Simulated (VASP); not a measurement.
# NaReSi (P4/nmm) in VASP: single point with LDA

Aim: the single point of NaReSi with LDA.

All numbers are computed with VASP 6.6.1; they aren't measurements. Logs are shortened: lines on timing, memory, paths and dates and some standing lists are left out, and cuts for length are marked.

### Step 1. The cell of the first run

Symmetry: P4/nmm, No. 129, tetragonal system. The conventional cell has a = 4.142 Å, b = 4.142 Å, c = 7.391 Å, α = 90.00°, β = 90.00°, γ = 90.00°. Within 3.5 Å of Re (site symmetry -4m2) lie 4 Si at 2.65 Å and 4 Re at 2.93 Å and 4 Na at 3.48 Å. Si (site symmetry 4mm) has 4 Re at 2.65 Å and 5 Na at 2.95 to 3.14 Å within 3.5 Å. Na (site symmetry 4mm) has 5 Si at 2.95 to 3.14 Å and 4 Na at 3.44 Å and 4 Re at 3.48 Å within 3.9 Å.

### Step 2. Single point, LDA

INCAR

```
PREC = Accurate ; ENCUT = 600
EDIFF = 1E-6 ; ISMEAR = -1
SIGMA = 0.1 ; LREAL = F
LASPH = T ; NELM = 120
ALGO = Normal ; ISIF = 2
LWAVE = F ; LCHARG = F
GGA = CA ; NBANDS = 27
GGA_COMPAT = F
```

KPOINTS

```
regular mesh
0
Gamma
  8 8 5
```

POSCAR

```
NaReSi
1.0
    4.1419200000      0.0000000000      0.0000000000
    0.0000000000      4.1419200000      0.0000000000
    0.0000000000      0.0000000000      7.3913480000
Re Si Na
2 2 2
Direct
    0.7500000000      0.2500000000      0.0000000000
    0.2500000000      0.7500000000      0.0000000000
    0.2500000000      0.2500000000      0.2230000000
    0.7500000000      0.7500000000      0.7770000000
    0.2500000000      0.2500000000      0.6220000000
    0.7500000000      0.7500000000      0.3780000000
```

Potentials or basis: VASP PAW LDA potentials, release 64 (Re, Si, Na_pv).

On the command line:

```console
$ cat potpaw_LDA.64/Re/POTCAR potpaw_LDA.64/Si/POTCAR potpaw_LDA.64/Na_pv/POTCAR > POTCAR
$ mpirun -np 1 vasp_std > vasp.out
```

OUTCAR:

```text
PREC = Accurate
   ENCUT = 600
   EDIFF = 1E-6
   ISMEAR = -1
   LREAL = F
   LASPH = T
   NELM = 120
   ISIF = 2
   GGA = CA

 ion  position               nearest neighbor table
   1  0.750  0.250  0.000-   3 2.65   4 2.65   4 2.65   3 2.65   2 2.93   2 2.93   2 2.93   2 2.93

   2  0.250  0.750  0.000-   3 2.65   4 2.65   3 2.65   4 2.65   1 2.93   1 2.93   1 2.93   1 2.93

   3  0.250  0.250  0.223-   1 2.65   2 2.65   2 2.65   1 2.65   5 2.95
   4  0.750  0.750  0.777-   1 2.65   2 2.65   1 2.65   2 2.65   6 2.95
   5  0.250  0.250  0.622-   3 2.95
   6  0.750  0.750  0.378-   4 2.95

  LATTYP: Found a simple tetragonal cell.
 ALAT       =     4.1419200000
 C/A-ratio  =     1.7845221540

  Lattice vectors:

 A1 = (   4.1419200000,   0.0000000000,   0.0000000000)
 A2 = (   0.0000000000,   4.1419200000,   0.0000000000)
 A3 = (   0.0000000000,   0.0000000000,   7.3913480000)

Analysis of symmetry for initial positions (statically):
=====================================================================
 Subroutine PRICEL returns:
 Original cell was already a primitive cell.

 Routine SETGRP: Setting up the symmetry group for a
 simple tetragonal supercell.

 Subroutine GETGRP returns: Found 16 space group operations
 (whereof  4 operations were pure point group operations)
 out of a pool of 16 trial point group operations.

The static configuration has the point symmetry C_2h.
 The point group associated with its full space group is D_4h.

Analysis of symmetry for dynamics (positions and initial velocities):
=====================================================================
 Subroutine PRICEL returns:
 Original cell was already a primitive cell.

 Routine SETGRP: Setting up the symmetry group for a
 simple tetragonal supercell.

 Subroutine GETGRP returns: Found 16 space group operations
 (whereof  4 operations were pure point group operations)
 out of a pool of 16 trial point group operations.

The dynamic configuration has the point symmetry C_2h.
 The point group associated with its full space group is D_4h.

 Subroutine INISYM returns: Found 16 space group operations
 (whereof  4 operations are pure point group operations),
 and found     1 'primitive' translations

----------------------------------------------------------------------------------------

                                     Primitive cell

  volume of cell :     126.8023

  direct lattice vectors                    reciprocal lattice vectors
     4.141920000  0.000000000  0.000000000     0.241433924  0.000000000  0.000000000
     0.000000000  4.141920000  0.000000000     0.000000000  0.241433924  0.000000000
     0.000000000  0.000000000  7.391348000     0.000000000  0.000000000  0.135293319

  length of vectors
     4.141920000  4.141920000  7.391348000     0.241433924  0.241433924  0.135293319

  position of ions in fractional coordinates (direct lattice)
     0.750000000  0.250000000  0.000000000
     0.250000000  0.750000000  0.000000000
     0.250000000  0.250000000  0.223000000
     0.750000000  0.750000000  0.777000000
     0.250000000  0.250000000  0.622000000
     0.750000000  0.750000000  0.378000000

  ion indices of the primitive-cell ions
   primitive index   ion index
                 1           1
                 2           2
                 3           3
                 4           4
                 5           5
                 6           6

----------------------------------------------------------------------------------------

 KPOINTS: regular mesh

Automatic generation of k-mesh.
 Grid dimensions read from file:
 generate k-points for:    8    8    5

 Generating k-lattice:

  Cartesian coordinates                     Fractional coordinates (reciprocal lattice)
     0.030179241  0.000000000  0.000000000     0.125000000  0.000000000  0.000000000
     0.000000000  0.030179241  0.000000000     0.000000000  0.125000000  0.000000000
     0.000000000  0.000000000  0.027058664     0.000000000  0.000000000  0.200000000

  Length of vectors
     0.030179241  0.030179241  0.027058664

  Shift w.r.t. Gamma in fractional coordinates (k-lattice)
     0.000000000  0.000000000  0.000000000

 Subroutine IBZKPT returns following result:
 ===========================================

 Found     45 irreducible k-points:

 Following reciprocal coordinates:
            Coordinates               Weight
  0.000000  0.000000  0.000000      1.000000
  0.125000  0.000000  0.000000      4.000000
  0.250000  0.000000  0.000000      4.000000
  0.375000  0.000000  0.000000      4.000000
  0.500000  0.000000  0.000000      2.000000
  0.125000  0.125000  0.000000      4.000000
[... 16 lines left out ...]
  0.375000  0.125000  0.200000     16.000000
  0.500000  0.125000  0.200000      8.000000
 [... further k-points ...]
   k-points           NKPTS =     45   k-points in BZ     NKDIM =     45   number of bands    NBANDS=     27
   number of dos      NEDOS =    301   number of ions     NIONS =      6
   total plane-waves  NPLWV =  77760
   dimension x,y,z NGX =    36 NGY =   36 NGZ =   60
   dimension x,y,z NGXF=    72 NGYF=   72 NGZF=  120
   ions per type =               2   2   2
   NGX,Y,Z   is equivalent  to a cutoff of  14.45, 14.45, 13.50 a.u.
   NGXF,Y,Z  is equivalent  to a cutoff of  28.90, 28.90, 26.99 a.u.
 SYSTEM =  unknown system
   PREC   = accura    normal or accurate (medium, high low for compatibility)
   ISTART =      0    job   : 0-new  1-cont  2-samecut
   ICHARG =      2    charge: 1-file 2-atom 10-const
   ISPIN  =      1    spin polarized calculation?
   LNONCOLLINEAR =      F non collinear calculations
   LSORBIT =      F    spin-orbit coupling
   LASPH  =      T    aspherical Exc in radial PAW
   ENCUT  =  600.0 eV  44.10 Ry    6.64 a.u.   8.27  8.27 14.76*2*pi/ulx,y,z
   NELM   =    120;   NELMIN=  2; NELMDL= -5     # of ELM steps
   EDIFF  = 0.1E-05   stopping-criterion for ELM
   LREAL  =      F    real-space projection
   EDIFFG = 0.1E-04   stopping-criterion for IOM
   NSW    =      0    number of steps for IOM
   IBRION =     -1    ionic relax: 0-MD 1-quasi-New 2-CG
   NFREE  =      0    steps in history (QN), initial steepest desc. (CG)
   ISIF   =      2    stress and relaxation
   ISYM   =      2    0-nonsym 1-usesym 2-fastsym
   POTIM  = 0.5000    time-step for ionic-motion
   TEBEG  =    0.0;   TEEND  =   0.0 temperature during run
   PSTRESS=    0.0 pullay stress
   NELECT =      36.0000    total number of electrons
   NUPDOWN=      -1.0000    fix difference up-down
   EMIN   =  10.00;   EMAX   =-10.00  energy-range for DOS
   EFERMI =   0.00;   METHOD = LEGACY
   ISMEAR =    -1;   SIGMA  =   0.10  broadening in eV -4-tet -1-fermi 0-gaus
   EFERMI_NEDOS =   21; number of points for ismear=-14 and -15
   IALGO  =     38    algorithm
   IMIX   =      4    mixing-type and parameters
     AMIX     =   0.40;   BMIX     =  1.00
     AMIX_MAG =   1.60;   BMIX_MAG =  1.00
  volume/ion in A,a.u.               =      21.13       142.62
  Fermi-wavevector in a.u.,A,eV,Ry     =   1.075970  2.033288 15.751607  1.157710
  Thomas-Fermi vector in A             =   2.211841
   LORBIT       =      0    0 simple, 1 ext, 2 COOP (PROOUT), +10 PAW based schemes
   GGA     = CA    functional components
   LHFCALC =     F    Hartree Fock is set to
   AEXX    =    0.0000 exact exchange contribution
   IVDW    =     0    specifies the selected vdW correction
   LEPSILON=     F    determine dielectric tensor
   LRPA    =     F    only Hartree local field effects (RPA)
 non-spin polarized calculation
  energy-cutoff  :      600.00
  volume of cell :      126.80
 maximum number of plane-waves:      4266
 NGX is ok and might be reduce to    36

 number of electron      36.0000010 magnetization

 Free energy of the ion-electron system (eV)
  ---------------------------------------------------
  ext. energy  EPLUGINS =         0.00000000
  ---------------------------------------------------
  free energy    TOTEN  =       -40.33042562 eV

  energy without entropy =      -40.18016614  energy(sigma->0) =      -40.25529588

 E-fermi :   3.4903     XC(G=0):  -9.8611

 val. band max:        3.4791989822   @ k =   0.2500   0.1250   0.0000
 cond. band min:       3.4959040062   @ k =   0.2500   0.1250   0.2000
 fundamental gap:      0.0167050240
 Fermi energy:         3.4902953908

 k-point     1 :       0.0000    0.0000    0.0000
  band No.  band energies     occupation
      1     -20.3144      2.00000
      2     -20.3144      2.00000
      3     -20.2868      2.00000
      4     -20.2868      2.00000
      5     -20.2659      2.00000
      6     -20.2483      2.00000
[... 19 lines left out ...]
     26       8.6446      0.00000
     27       9.1546      0.00000

 k-point     2 :       0.1250    0.0000    0.0000
  band No.  band energies     occupation
      1     -20.3152      2.00000
      2     -20.3133      2.00000
      3     -20.2907      2.00000
      4     -20.2878      2.00000
      5     -20.2634      2.00000
      6     -20.2482      2.00000
[... 19 lines left out ...]
     26       8.2820      0.00000
     27       9.2249      0.00000

 k-point     3 :       0.2500    0.0000    0.0000
  band No.  band energies     occupation
      1     -20.3166      2.00000
      2     -20.3100      2.00000
      3     -20.2988      2.00000
      4     -20.2905      2.00000
      5     -20.2589      2.00000
      6     -20.2482      2.00000
[... 594 lines left out ...]
      1     -20.3184      2.00000
      2     -20.3104      2.00000
      3     -20.3035      2.00000
      4     -20.2926      2.00000
      5     -20.2549      2.00000
      6     -20.2494      2.00000
[... 19 lines left out ...]
     26       8.9011      0.00000
     27       9.5269      0.00000

 k-point    24 :       0.5000    0.1250    0.2000
  band No.  band energies     occupation
      1     -20.3160      2.00000
      2     -20.3160      2.00000
      3     -20.2979      2.00000
      4     -20.2979      2.00000
      5     -20.2516      2.00000
      6     -20.2516      2.00000
[... 19 lines left out ...]
     26       8.2911      0.00000
     27       9.9880      0.00000

 [... further k-points ...]

------------------------ aborting loop because EDIFF is reached ----------------------------------------

  FORCE on cell =-STRESS in cart. coord.  units (eV):
  Direction    XX          YY          ZZ          XY          YZ          ZX
  --------------------------------------------------------------------------------------
  -------------------------------------------------------------------------------------
  Total      -15.5250277    -15.5250277     -8.6864648     -0.0000000      0.0000000      0.0000000
  in kB     -196.1624616   -196.1624616   -109.7555738     -0.0000000      0.0000000      0.0000000
  external PRESSURE =    -167.3601657 kB  Pullay stress =       0.0000000 kB

 VOLUME and BASIS-vectors are now :
 -----------------------------------------------------------------------------
  energy-cutoff  :      600.00
  volume of cell :      126.80
      direct lattice vectors                 reciprocal lattice vectors
     4.141920000  0.000000000  0.000000000     0.241433924  0.000000000  0.000000000
     0.000000000  4.141920000  0.000000000     0.000000000  0.241433924  0.000000000
     0.000000000  0.000000000  7.391348000     0.000000000  0.000000000  0.135293319

 POSITION                                       TOTAL-FORCE (eV/Angst)
 -----------------------------------------------------------------------------------
      3.10644      1.03548      0.00000         0.000000      0.000000      0.000000
      1.03548      3.10644      0.00000         0.000000      0.000000     -0.000000
      1.03548      1.03548      1.64827         0.000000      0.000000     -2.209204
      3.10644      3.10644      5.74308         0.000000      0.000000      2.209204
      1.03548      1.03548      4.59742        -0.000000     -0.000000      0.579312
      3.10644      3.10644      2.79393         0.000000     -0.000000     -0.579312
 -----------------------------------------------------------------------------------
    total drift:                                0.000000      0.000000      0.000000

  FREE ENERGIE OF THE ION-ELECTRON SYSTEM (eV)
  ---------------------------------------------------
  free  energy   TOTEN  =       -40.3304256187 eV

  energy  without entropy=      -40.1801661411  energy(sigma->0) =      -40.25529588
```

Wall time 4.7 min (1 thread of Intel Xeon 8481C, shared host); peak memory 0.33 GiB.

Results:

| Property | Result |
| --- | --- |
| Free energy | -40.3304 eV |
| Pressure | -16.7 GPa |
| Largest force | 2.209 eV/Å |
| Band gap on the k mesh | zero (bands 18 and 19 overlap by 1.89 eV) |

Forces in eV/Å, atoms in the order of the input:
```
Re   0.000  0.000  0.000
Re   0.000  0.000  0.000
Si   0.000  0.000 -2.209
Si   0.000  0.000  2.209
Na   0.000  0.000  0.579
Na   0.000  0.000 -0.579
```

Caveat: the stress differs along the axes, from -20 to -11 GPa; spin-orbit coupling is left out, which moves the levels of the heavy elements; forces of over 1 eV/Å act on the atoms, so gaps and moduli don't describe the material at rest.
